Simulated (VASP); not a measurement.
# TiTe2 (P-3m1) in VASP: single point with LDA

Aim: the single point of TiTe2 with LDA.

Program: VASP 6.6.1. These are calculated values, not measurements. Logs are shortened: lines on timing, memory, paths and dates and some standing lists are left out, and cuts for length are marked.

## Step 1: The cell of the first run

The structure is trigonal, space group P-3m1 (No. 164). The conventional cell has a = 3.827 Å, b = 3.827 Å, c = 6.584 Å, α = 90.00°, β = 90.00°, γ = 120.00°. Within 3.9 Å of Ti (site symmetry -3m) lie 6 Te at 2.81 Å and 6 Ti at 3.83 Å. Te (site symmetry 3m) has 3 Ti at 2.81 Å and 9 Te at 3.83 Å within 3.9 Å.

## Step 2: Single point, LDA

Contents of INCAR:

```
  PREC = Accurate
  ENCUT = 500
  EDIFF = 1E-6
  ISMEAR = -1
  SIGMA = 0.05
  LREAL = F
  LASPH = T
  NELM = 120
  ALGO = Normal
  ISIF = 2
  LWAVE = F
  LCHARG = F
  GGA = CA
  NBANDS = 19
  GGA_COMPAT = F
```

Contents of KPOINTS:

```
regular mesh
0
Gamma
  8 8 4
```

Contents of POSCAR:

```
TiTe2
1.0
    3.8267030682      0.0000000000      0.0000000000
   -1.9133515341      3.3140221204      0.0000000000
    0.0000000000      0.0000000000      6.5835098060
Ti Te
1 2
Direct
    0.0000000000      0.0000000000      0.0000000000
    0.6666666667      0.3333333333      0.2628000000
    0.3333333333      0.6666666667      0.7372000000
```

Potentials or basis: VASP PAW LDA potentials, release 64 (Ti_sv, Te).

Started as:

```bash
> cat potpaw_LDA.64/Ti_sv/POTCAR potpaw_LDA.64/Te/POTCAR > POTCAR
> mpirun -np 1 vasp_std > vasp.out
```

OUTCAR:

```text
PREC = Accurate
   ENCUT = 500
   EDIFF = 1E-6
   ISMEAR = -1
   LREAL = F
   LASPH = T
   NELM = 120
   ISIF = 2
   GGA = CA

 ion  position               nearest neighbor table
   1  0.000  0.000  0.000-   2 2.81   3 2.81   2 2.81   3 2.81   2 2.81   3 2.81
   2  0.667  0.333  0.263-   1 2.81   1 2.81   1 2.81
   3  0.333  0.667  0.737-   1 2.81   1 2.81   1 2.81

  LATTYP: Found a hexagonal cell.
 ALAT       =     3.8267030682
 C/A-ratio  =     1.7204130262

  Lattice vectors:

 A1 = (   3.8267030682,   0.0000000000,   0.0000000000)
 A2 = (  -1.9133515341,   3.3140221204,   0.0000000000)
 A3 = (   0.0000000000,   0.0000000000,   6.5835098060)

Analysis of symmetry for initial positions (statically):
=====================================================================
 Subroutine PRICEL returns:
 Original cell was already a primitive cell.

 Routine SETGRP: Setting up the symmetry group for a
 hexagonal supercell.

 Subroutine GETGRP returns: Found 12 space group operations
 (whereof 12 operations were pure point group operations)
 out of a pool of 24 trial point group operations.

The static configuration has the point symmetry D_3d.

Analysis of symmetry for dynamics (positions and initial velocities):
=====================================================================
 Subroutine PRICEL returns:
 Original cell was already a primitive cell.

 Routine SETGRP: Setting up the symmetry group for a
 hexagonal supercell.

 Subroutine GETGRP returns: Found 12 space group operations
 (whereof 12 operations were pure point group operations)
 out of a pool of 24 trial point group operations.

The dynamic configuration has the point symmetry D_3d.

 Subroutine INISYM returns: Found 12 space group operations
 (whereof 12 operations are pure point group operations),
 and found     1 'primitive' translations

----------------------------------------------------------------------------------------

                                     Primitive cell

  volume of cell :      83.4906

  direct lattice vectors                    reciprocal lattice vectors
     3.826703068  0.000000000  0.000000000     0.261321556  0.150874068  0.000000000
    -1.913351534  3.314022120  0.000000000     0.000000000  0.301748137  0.000000000
     0.000000000  0.000000000  6.583509806     0.000000000  0.000000000  0.151894662

  length of vectors
     3.826703068  3.826703112  6.583509806     0.301748140  0.301748137  0.151894662

  position of ions in fractional coordinates (direct lattice)
     0.000000000  0.000000000  0.000000000
     0.666666667  0.333333333  0.262800000
     0.333333333  0.666666667  0.737200000

  ion indices of the primitive-cell ions
   primitive index   ion index
                 1           1
                 2           2
                 3           3

----------------------------------------------------------------------------------------

 KPOINTS: regular mesh

Automatic generation of k-mesh.
 Grid dimensions read from file:
 generate k-points for:    8    8    4

 Generating k-lattice:

  Cartesian coordinates                     Fractional coordinates (reciprocal lattice)
     0.032665194  0.018859259  0.000000000     0.125000000  0.000000000  0.000000000
     0.000000000  0.037718517  0.000000000     0.000000000  0.125000000  0.000000000
     0.000000000  0.000000000  0.037973666     0.000000000  0.000000000  0.250000000

  Length of vectors
     0.037718518  0.037718517  0.037973666

  Shift w.r.t. Gamma in fractional coordinates (k-lattice)
     0.000000000  0.000000000  0.000000000

 Subroutine IBZKPT returns following result:
 ===========================================

 Found     35 irreducible k-points:

 Following reciprocal coordinates:
            Coordinates               Weight
  0.000000  0.000000  0.000000      1.000000
  0.125000 -0.000000  0.000000      6.000000
  0.250000 -0.000000  0.000000      6.000000
  0.375000 -0.000000  0.000000      6.000000
  0.500000 -0.000000  0.000000      3.000000
  0.125000  0.125000  0.000000      6.000000
[... 16 lines left out ...]
 -0.125000  0.500000  0.250000     12.000000
  0.250000  0.250000  0.250000     12.000000
 [... further k-points ...]
   k-points           NKPTS =     35   k-points in BZ     NKDIM =     35   number of bands    NBANDS=     19
   number of dos      NEDOS =    301   number of ions     NIONS =      3
   total plane-waves  NPLWV =  37632
   dimension x,y,z NGX =    28 NGY =   28 NGZ =   48
   dimension x,y,z NGXF=    56 NGYF=   56 NGZF=   96
   ions per type =               1   2
   NGX,Y,Z   is equivalent  to a cutoff of  12.16, 12.16, 12.12 a.u.
   NGXF,Y,Z  is equivalent  to a cutoff of  24.33, 24.33, 24.24 a.u.
 SYSTEM =  unknown system
   PREC   = accura    normal or accurate (medium, high low for compatibility)
   ISTART =      0    job   : 0-new  1-cont  2-samecut
   ICHARG =      2    charge: 1-file 2-atom 10-const
   ISPIN  =      1    spin polarized calculation?
   LNONCOLLINEAR =      F non collinear calculations
   LSORBIT =      F    spin-orbit coupling
   LASPH  =      T    aspherical Exc in radial PAW
   ENCUT  =  500.0 eV  36.75 Ry    6.06 a.u.   6.98  6.98 12.00*2*pi/ulx,y,z
   NELM   =    120;   NELMIN=  2; NELMDL= -5     # of ELM steps
   EDIFF  = 0.1E-05   stopping-criterion for ELM
   LREAL  =      F    real-space projection
   EDIFFG = 0.1E-04   stopping-criterion for IOM
   NSW    =      0    number of steps for IOM
   IBRION =     -1    ionic relax: 0-MD 1-quasi-New 2-CG
   NFREE  =      0    steps in history (QN), initial steepest desc. (CG)
   ISIF   =      2    stress and relaxation
   ISYM   =      2    0-nonsym 1-usesym 2-fastsym
   POTIM  = 0.5000    time-step for ionic-motion
   TEBEG  =    0.0;   TEEND  =   0.0 temperature during run
   PSTRESS=    0.0 pullay stress
   NELECT =      24.0000    total number of electrons
   NUPDOWN=      -1.0000    fix difference up-down
   EMIN   =  10.00;   EMAX   =-10.00  energy-range for DOS
   EFERMI =   0.00;   METHOD = LEGACY
   ISMEAR =    -1;   SIGMA  =   0.05  broadening in eV -4-tet -1-fermi 0-gaus
   EFERMI_NEDOS =   21; number of points for ismear=-14 and -15
   IALGO  =     38    algorithm
   IMIX   =      4    mixing-type and parameters
     AMIX     =   0.40;   BMIX     =  1.00
     AMIX_MAG =   1.60;   BMIX_MAG =  1.00
  volume/ion in A,a.u.               =      27.83       187.81
  Fermi-wavevector in a.u.,A,eV,Ry     =   1.080437  2.041729 15.882674  1.167344
  Thomas-Fermi vector in A             =   2.216428
   LORBIT       =      0    0 simple, 1 ext, 2 COOP (PROOUT), +10 PAW based schemes
   GGA     = CA    functional components
   LHFCALC =     F    Hartree Fock is set to
   AEXX    =    0.0000 exact exchange contribution
   IVDW    =     0    specifies the selected vdW correction
   LEPSILON=     F    determine dielectric tensor
   LRPA    =     F    only Hartree local field effects (RPA)
 non-spin polarized calculation
  energy-cutoff  :      500.00
  volume of cell :       83.49
 maximum number of plane-waves:      2136
   NGX = 13   NGY = 13   NGZ = 25

 number of electron      24.0000005 magnetization

 Free energy of the ion-electron system (eV)
  ---------------------------------------------------
  ext. energy  EPLUGINS =         0.00000000
  ---------------------------------------------------
  free energy    TOTEN  =       -18.17923950 eV

  energy without entropy =      -18.16699917  energy(sigma->0) =      -18.17311933

 E-fermi :   6.1568     XC(G=0):  -9.9222

 val. band max:        6.1353939742   @ k =   0.1250  -0.0000   0.2500
 cond. band min:       6.1835767171   @ k =   0.5000  -0.0000   0.0000
 fundamental gap:      0.0481827429
 Fermi energy:         6.1568497283

 k-point     1 :       0.0000    0.0000    0.0000
  band No.  band energies     occupation
      1     -50.6687      2.00000
      2     -27.3013      2.00000
      3     -27.3013      2.00000
      4     -27.2634      2.00000
      5      -6.0064      2.00000
      6      -4.6269      2.00000
[... 11 lines left out ...]
     18      11.2022      0.00000
     19      11.6443      0.00000

 k-point     2 :       0.1250   -0.0000    0.0000
  band No.  band energies     occupation
      1     -50.6683      2.00000
      2     -27.3067      2.00000
      3     -27.3026      2.00000
      4     -27.2622      2.00000
      5      -5.8458      2.00000
      6      -4.5460      2.00000
[... 11 lines left out ...]
     18      12.0766      0.00000
     19      12.4311      0.00000

 k-point     3 :       0.2500   -0.0000    0.0000
  band No.  band energies     occupation
      1     -50.6674      2.00000
      2     -27.3195      2.00000
      3     -27.3055      2.00000
      4     -27.2593      2.00000
      5      -5.3996      2.00000
      6      -4.3456      2.00000
[... 11 lines left out ...]
     18      11.8419      0.00000
     19      12.5309      0.00000

 k-point     4 :       0.3750   -0.0000    0.0000
  band No.  band energies     occupation
      1     -50.6665      2.00000
      2     -27.3323      2.00000
      3     -27.3085      2.00000
      4     -27.2563      2.00000
      5      -4.8013      2.00000
      6      -4.1726      2.00000
[... 11 lines left out ...]
     18      11.5397      0.00000
     19      11.7241      0.00000

 k-point     5 :       0.5000   -0.0000    0.0000
  band No.  band energies     occupation
      1     -50.6661      2.00000
      2     -27.3376      2.00000
      3     -27.3097      2.00000
      4     -27.2551      2.00000
      5      -4.3905      2.00000
      6      -4.2096      2.00000
[... 11 lines left out ...]
     18      11.4246      0.00000
     19      11.6411      0.00000
[... 334 lines left out ...]
      2     -27.3267      2.00000
      3     -27.3096      2.00000
      4     -27.2572      2.00000
      5      -4.8936      2.00000
      6      -4.3652      2.00000
[... 11 lines left out ...]
     18      11.5858      0.00000
     19      12.6398      0.00000

 k-point    22 :       0.3750    0.1250    0.2500
  band No.  band energies     occupation
      1     -50.6661      2.00000
      2     -27.3347      2.00000
      3     -27.3127      2.00000
      4     -27.2551      2.00000
      5      -4.4675      2.00000
      6      -4.1261      2.00000
[... 11 lines left out ...]
     18      11.0851      0.00000
     19      12.0821      0.00000

 k-point    23 :      -0.1250    0.5000    0.2500
  band No.  band energies     occupation
      1     -50.6661      2.00000
      2     -27.3347      2.00000
      3     -27.3127      2.00000
      4     -27.2551      2.00000
      5      -4.3864      2.00000
      6      -4.2216      2.00000
[... 11 lines left out ...]
     18      10.8757      0.00000
     19      12.3406      0.00000

 k-point    24 :       0.2500    0.2500    0.2500
  band No.  band energies     occupation
      1     -50.6661      2.00000
      2     -27.3307      2.00000
      3     -27.3167      2.00000
      4     -27.2551      2.00000
      5      -4.4650      2.00000
      6      -4.1505      2.00000
[... 11 lines left out ...]
     18      11.3367      0.00000
     19      12.0465      0.00000

 [... further k-points ...]

------------------------ aborting loop because EDIFF is reached ----------------------------------------

  FORCE on cell =-STRESS in cart. coord.  units (eV):
  Direction    XX          YY          ZZ          XY          YZ          ZX
  --------------------------------------------------------------------------------------
  -------------------------------------------------------------------------------------
  Total       -3.1609665     -3.1609666     -3.1556807      0.0000000      0.0000000      0.0000000
  in kB      -60.6586605    -60.6586624    -60.5572280      0.0000000      0.0000000      0.0000000
  external PRESSURE =     -60.6248503 kB  Pullay stress =       0.0000000 kB

 VOLUME and BASIS-vectors are now :
 -----------------------------------------------------------------------------
  energy-cutoff  :      500.00
  volume of cell :       83.49
      direct lattice vectors                 reciprocal lattice vectors
     3.826703068  0.000000000  0.000000000     0.261321556  0.150874068  0.000000000
    -1.913351534  3.314022120  0.000000000     0.000000000  0.301748137  0.000000000
     0.000000000  0.000000000  6.583509806     0.000000000  0.000000000  0.151894662

 POSITION                                       TOTAL-FORCE (eV/Angst)
 -----------------------------------------------------------------------------------
      0.00000      0.00000      0.00000        -0.000000      0.000000      0.000000
      1.91335      1.10467      1.73015         0.000000     -0.000000     -0.578110
     -0.00000      2.20935      4.85336        -0.000000      0.000000      0.578110
 -----------------------------------------------------------------------------------
    total drift:                                0.000000     -0.000000     -0.000000

  FREE ENERGIE OF THE ION-ELECTRON SYSTEM (eV)
  ---------------------------------------------------
  free  energy   TOTEN  =       -18.1792394980 eV

  energy  without entropy=      -18.1669991688  energy(sigma->0) =      -18.17311933
```

It took 42 s on 1 thread of Intel Xeon (Emerald Rapids), shared host; peak memory 0.19 GiB.

What came out:

- Free energy: -18.1792 eV
- Pressure: -6.1 GPa
- Largest force: 0.578 eV/Å
- Band gap on the k mesh: zero (bands 12 and 13 overlap by 0.61 eV)

Forces in eV/Å, atoms in the order of the input:
```
Ti   0.000  0.000  0.000
Te   0.000  0.000 -0.578
Te   0.000  0.000  0.578
```

Levels at points of the mesh, in eV from the Fermi level:
| k point | band 10 | band 11 | band 12 | band 13 | band 14 | band 15 |
| --- | --- | --- | --- | --- | --- | --- |
| (0.00, 0.00, 0.00) | 0.33 | 0.38 | 0.38 | 0.55 | 1.01 | 1.01 |
| (0.50, 0.00, 0.00) | -2.26 | -1.65 | -1.06 | 0.03 | 1.06 | 1.36 |
| (0.00, 0.00, 0.50) | -1.51 | 0.37 | 0.37 | 0.72 | 0.72 | 0.92 |
| (0.50, 0.00, 0.50) | -1.91 | -0.92 | -0.56 | -0.23 | 1.06 | 1.34 |

Caveat: the cell stands under tension; spin-orbit coupling is left out, which moves the levels of the heavy elements.

The gap in the log of VASP goes by the Fermi energy; the results here count the filled bands.